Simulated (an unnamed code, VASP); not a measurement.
## GaN in VASP and in the unnamed code

```
CELL_PARAMETERS angstrom
0.00000 3.57210 2.77037
1.61806 0.00000 2.77037
1.61806 3.57210 0.00000
ATOMIC_POSITIONS crystal
Ga 0.00115 0.00115 0.99885
N 0.66555 0.66555 0.33445
```

Alike in both runs: functional PBE; k mesh 10 × 10 × 10; occupations gaussian, width 0.02 eV; no spin polarisation.

The unnamed code relaxed the structure, and its values are those at the end. VASP's run is a single point on that final structure, the one shown.

|  | VASP | unnamed code |
| --- | --- | --- |
| version | VASP 6.6.1 | unnamed code |
| potentials or method | VASP PAW PBE potentials, release 64 (Ga_d, N), cutoff 520 eV | scalar-relativistic, plane waves, PAW |
| valence electrons in the cell | 18 | 18 |

```csv
,VASP,unnamed code,unnamed code less VASP
gap on the k mesh at the Fermi level (eV),1.15,1.14,-0.002
least direct gap on the mesh (eV),1.69,1.67,-0.012
pressure (GPa),-0.3,-0.1,+0.21
```

Run times:

|  | VASP | unnamed code |
| --- | --- | --- |
| wall time | not given | 21 s |
| run on | 1 core | 1 thread |
| processor | Intel Xeon Platinum 8259CL (Skylake/Cascade Lake) | Intel Xeon 6975P-C (Granite Rapids) |
| launch command | `mpirun -np 1 vasp_std > vasp.out` | `dft run input.yaml --threads 1 --pin off --max-ram 2560MiB --backend cpu --events-out ev --progress --plain --runs-dir out` |

Each run was timed once on a host shared with other jobs, which can slow it. The unnamed code's time covers its whole relaxation, of 5 steps. The unnamed code was a development build. These times show the scale of the cost.
